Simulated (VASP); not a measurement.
# CuSn3 (Pm-3m) in VASP: a series of runs, part 2 of 2

VASP 6.6.1. Earlier steps stand in the parts before.

### Step 4. Relaxation of cell and atoms, PBE

This run uses another cell than the first one, of 23.43 Å³/atom.

INCAR reads:

```
SYSTEM = CuSn3
PREC = Accurate ; ENCUT = 600
EDIFF = 1E-7 ; ISMEAR = 0
SIGMA = 0.2 ; LREAL = .False.
LASPH = .True. ; NELM = 120
ALGO = Normal ; ISIF = 3
LWAVE = .False. ; LCHARG = .False.
GGA = PE ; IBRION = 2
NSW = 36 ; EDIFFG = -0.08
GGA_COMPAT = .False. ; NELMIN = 4
```

KPOINTS reads:

```
Automatic mesh
0
Gamma
  4 4 4
  0 0 0
```

POSCAR reads:

```
CuSn3
1.0
    4.5420324400      0.0000000000      0.0000000000
    0.0000000000      4.5420324400      0.0000000000
    0.0000000000      0.0000000000      4.5420324400
Cu Sn
1 3
Direct
    0.5000000000      0.5000000000      0.5000000000
    0.5000000000      0.0000000000      0.0000000000
    0.0000000000      0.5000000000      0.0000000000
    0.0000000000      0.0000000000      0.5000000000
```

Potentials or basis: VASP PAW PBE potentials, release 64 (Cu, Sn_d).

Launch:

```bash
$ cat potpaw_PBE.64/Cu/POTCAR potpaw_PBE.64/Sn_d/POTCAR > POTCAR
$ mpirun -np 1 vasp_std > vasp.out
```

OUTCAR:

```text
SYSTEM = CuSn3
   PREC = Accurate
   ENCUT = 600
   EDIFF = 1E-7
   ISMEAR = 0
   LREAL = .False.
   LASPH = .True.
   NELM = 120
   ISIF = 3
   GGA = PE
   IBRION = 2
   NSW = 36
   EDIFFG = -0.08
   NELMIN = 4

 ion  position               nearest neighbor table
   1  0.500  0.500  0.500-   2 3.21   3 3.21   4 3.21   2 3.21   3 3.21   2 3.21   4 3.21   2 3.21
                             3 3.21   4 3.21   3 3.21   4 3.21
   2  0.500  0.000  0.000-   1 3.21   3 3.21   4 3.21   1 3.21   4 3.21   1 3.21   3 3.21   1 3.21
                             3 3.21   4 3.21   4 3.21   3 3.21
   3  0.000  0.500  0.000-   1 3.21   2 3.21   4 3.21   1 3.21   4 3.21   2 3.21   4 3.21   4 3.21
                             1 3.21   2 3.21   1 3.21   2 3.21
   4  0.000  0.000  0.500-   1 3.21   2 3.21   3 3.21   2 3.21   3 3.21   1 3.21   3 3.21   3 3.21
                             1 3.21   2 3.21   2 3.21   1 3.21

  LATTYP: Found a simple cubic cell.
 ALAT       =     4.5420324400

  Lattice vectors:

 A1 = (   4.5420324400,   0.0000000000,   0.0000000000)
 A2 = (   0.0000000000,   4.5420324400,   0.0000000000)
 A3 = (   0.0000000000,   0.0000000000,   4.5420324400)

Analysis of symmetry for initial positions (statically):
=====================================================================
 Subroutine PRICEL returns:
 Original cell was already a primitive cell.

 Routine SETGRP: Setting up the symmetry group for a
 simple cubic supercell.

 Subroutine GETGRP returns: Found 48 space group operations
 (whereof 48 operations were pure point group operations)
 out of a pool of 48 trial point group operations.

The static configuration has the point symmetry O_h .

Analysis of symmetry for dynamics (positions and initial velocities):
=====================================================================
 Subroutine PRICEL returns:
 Original cell was already a primitive cell.

 Routine SETGRP: Setting up the symmetry group for a
 simple cubic supercell.

 Subroutine GETGRP returns: Found 48 space group operations
 (whereof 48 operations were pure point group operations)
 out of a pool of 48 trial point group operations.

The dynamic configuration has the point symmetry O_h .

 Subroutine INISYM returns: Found 48 space group operations
 (whereof 48 operations are pure point group operations),
 and found     1 'primitive' translations

----------------------------------------------------------------------------------------

                                     Primitive cell

  volume of cell :      93.7024

  direct lattice vectors                    reciprocal lattice vectors
     4.542032440  0.000000000  0.000000000     0.220165755  0.000000000  0.000000000
     0.000000000  4.542032440  0.000000000     0.000000000  0.220165755  0.000000000
     0.000000000  0.000000000  4.542032440     0.000000000  0.000000000  0.220165755

  length of vectors
[... 105 lines left out ...]
  energy-cutoff  :      600.00
  volume of cell :       93.70
 maximum number of plane-waves:      3178
   NGX = 19   NGY = 19   NGZ = 19

--------------------------------------- Ionic step        1  -------------------------------------------

 number of electron      53.0000036 magnetization

 Free energy of the ion-electron system (eV)
  ---------------------------------------------------
  ext. energy  EPLUGINS =         0.00000000
  ---------------------------------------------------
  free energy    TOTEN  =       -14.44987816 eV

  energy without entropy =      -14.41551128  energy(sigma->0) =      -14.43269472

------------------------ aborting loop because EDIFF is reached ----------------------------------------

  FORCE on cell =-STRESS in cart. coord.  units (eV):
  Direction    XX          YY          ZZ          XY          YZ          ZX
  --------------------------------------------------------------------------------------
  -------------------------------------------------------------------------------------
  Total        0.3658995      0.3658995      0.3658995      0.0000000     -0.0000000      0.0000000
  in kB        6.2563588      6.2563588      6.2563588      0.0000000     -0.0000000      0.0000000
  external PRESSURE =       6.2563588 kB  Pullay stress =       0.0000000 kB

 VOLUME and BASIS-vectors are now :
 -----------------------------------------------------------------------------
  energy-cutoff  :      600.00
  volume of cell :       93.70
      direct lattice vectors                 reciprocal lattice vectors
     4.542032440  0.000000000  0.000000000     0.220165755  0.000000000  0.000000000
     0.000000000  4.542032440  0.000000000     0.000000000  0.220165755  0.000000000
     0.000000000  0.000000000  4.542032440     0.000000000  0.000000000  0.220165755

 POSITION                                       TOTAL-FORCE (eV/Angst)
 -----------------------------------------------------------------------------------
      2.27102      2.27102      2.27102         0.000000      0.000000      0.000000
      2.27102      0.00000      0.00000         0.000000      0.000000      0.000000
      0.00000      2.27102      0.00000         0.000000      0.000000      0.000000
      0.00000      0.00000      2.27102         0.000000      0.000000      0.000000
 -----------------------------------------------------------------------------------
    total drift:                                0.000000      0.000000     -0.000000

  FREE ENERGIE OF THE ION-ELECTRON SYSTEM (eV)
  ---------------------------------------------------
  free  energy   TOTEN  =       -14.4498781611 eV

  energy  without entropy=      -14.4155112788  energy(sigma->0) =      -14.43269472

--------------------------------------- Ionic step        2  -------------------------------------------

 number of electron      53.0000031 magnetization

 Free energy of the ion-electron system (eV)
  ---------------------------------------------------
  ext. energy  EPLUGINS =         0.00000000
  ---------------------------------------------------
  free energy    TOTEN  =       -14.45169582 eV

  energy without entropy =      -14.41747111  energy(sigma->0) =      -14.43458347

 E-fermi :   7.7890     XC(G=0): -10.6007

 val. band max:        7.7513138819   @ k =   0.5000   0.5000   0.2500
 cond. band min:       8.1340277190   @ k =   0.5000   0.2500   0.0000
 fundamental gap:      0.3827138371
 Fermi energy:         7.7889930799

 k-point     1 :       0.0000    0.0000    0.0000
  band No.  band energies     occupation
      1     -13.7928      2.00000
      2     -13.7928      2.00000
      3     -13.7928      2.00000
      4     -13.7535      2.00000
      5     -13.6964      2.00000
      6     -13.6964      2.00000
[... 329 lines left out ...]
     30      14.7361      0.00000
     31      15.2213      0.00000

------------------------ aborting loop because EDIFF is reached ----------------------------------------

  FORCE on cell =-STRESS in cart. coord.  units (eV):
  Direction    XX          YY          ZZ          XY          YZ          ZX
  --------------------------------------------------------------------------------------
  -------------------------------------------------------------------------------------
  Total       -0.0806283     -0.0806283     -0.0806283      0.0000000      0.0000000     -0.0000000
  in kB       -1.3605367     -1.3605367     -1.3605367      0.0000000      0.0000000     -0.0000000
  external PRESSURE =      -1.3605367 kB  Pullay stress =       0.0000000 kB

 VOLUME and BASIS-vectors are now :
 -----------------------------------------------------------------------------
  energy-cutoff  :      600.00
  volume of cell :       94.95
      direct lattice vectors                 reciprocal lattice vectors
     4.562076384  0.000000000  0.000000000     0.219198434 -0.000000000  0.000000000
     0.000000000  4.562076384  0.000000000    -0.000000000  0.219198434  0.000000000
    -0.000000000 -0.000000000  4.562076384    -0.000000000 -0.000000000  0.219198434

 POSITION                                       TOTAL-FORCE (eV/Angst)
 -----------------------------------------------------------------------------------
      2.28104      2.28104      2.28104         0.000000      0.000000      0.000000
      2.28104      0.00000      0.00000        -0.000000      0.000000      0.000000
      0.00000      2.28104      0.00000         0.000000      0.000000      0.000000
     -0.00000     -0.00000      2.28104        -0.000000     -0.000000      0.000000
 -----------------------------------------------------------------------------------
    total drift:                                0.000000      0.000000     -0.000000

  FREE ENERGIE OF THE ION-ELECTRON SYSTEM (eV)
  ---------------------------------------------------
  free  energy   TOTEN  =       -14.4516958163 eV

  energy  without entropy=      -14.4174711143  energy(sigma->0) =      -14.43458347

 reached required accuracy - stopping structural energy minimisation
```

CONTCAR:

```text
CuSn3
   1.00000000000000
     4.5620763844860415    0.0000000000000000    0.0000000000000000
     0.0000000000000000    4.5620763844860415    0.0000000000000000
    -0.0000000000000000   -0.0000000000000000    4.5620763844860415
  Cu              Sn
     1     3
Direct
     0.5000000000000000    0.5000000000000000    0.5000000000000000
     0.5000000000000000    0.0000000000000000    0.0000000000000000
     0.0000000000000000    0.5000000000000000    0.0000000000000000
     0.0000000000000000    0.0000000000000000    0.5000000000000000

  0.00000000E+00  0.00000000E+00  0.00000000E+00
  0.00000000E+00  0.00000000E+00  0.00000000E+00
  0.00000000E+00  0.00000000E+00  0.00000000E+00
  0.00000000E+00  0.00000000E+00  0.00000000E+00
```

Run time: 57 s. Hardware: 1 thread of Intel Xeon (Emerald Rapids), shared host; peak memory 0.22 GiB.

What came out:

| Property | Result |
| --- | --- |
| Free energy | -14.4517 eV |
| Relaxed volume | 23.74 Å³/atom |
| Relaxed cell | a = 4.562 Å, b = 4.562 Å, c = 4.562 Å, α = 90.00°, β = 90.00°, γ = 90.00° |
| Space group after relaxing (to 0.1 Å) | Pm-3m (No. 221) |
| Energy gained by relaxing | 0.5 meV/atom |
| Ionic steps | 2 |
| Pressure after relaxing | -0.1 GPa |
| Band gap on the k mesh | zero (an odd number of electrons rules out a gap without spin polarisation) |

Step by step:
```
step  energy change (eV)  largest force (eV/Å)  pressure (GPa)  volume (Å³)
   1              0.0000                0.0000            0.63        93.70
   2             -0.0018                0.0000           -0.14        94.95
```

Final structure:
```xyz
4
Lattice="4.5621 0.0000 0.0000 0.0000 4.5621 0.0000 0.0000 0.0000 4.5621" Properties=species:S:1:pos:R:3 pbc="T T T"
Cu    2.2810    2.2810    2.2810
Sn    2.2810    0.0000    0.0000
Sn    0.0000    2.2810    0.0000
Sn    0.0000    0.0000    2.2810
```

Caveat: spin-orbit coupling is left out, which moves the levels of the heavy elements.

### Step 5. The runs side by side

```tsv
task	cell	gap on the mesh (eV)	pressure (GPa)
single point	a = 4.550 Å, 4 atoms, atomic positions A	none	0.3
single point	a = 5.111 Å, 4 atoms, atomic positions B	none	-0.1
relaxation of cell and atoms	relaxed from a = 4.542 Å, 4 atoms, atomic positions A	none	-0.1
```

Alike in all rows: level PBE; potentials or basis VASP PAW PBE potentials, release 64 (Cu, Sn_d); no spin polarisation; k mesh 4 × 4 × 4; cutoff (eV) 600; smearing gaussian 0.2 eV.

Caveats: spin-orbit coupling is left out, which moves the levels of the heavy elements.

Total energies depend on the potentials used, so only differences within one code and one set of settings carry meaning.

The gap in the log of VASP goes by the Fermi energy; the results here count the filled bands.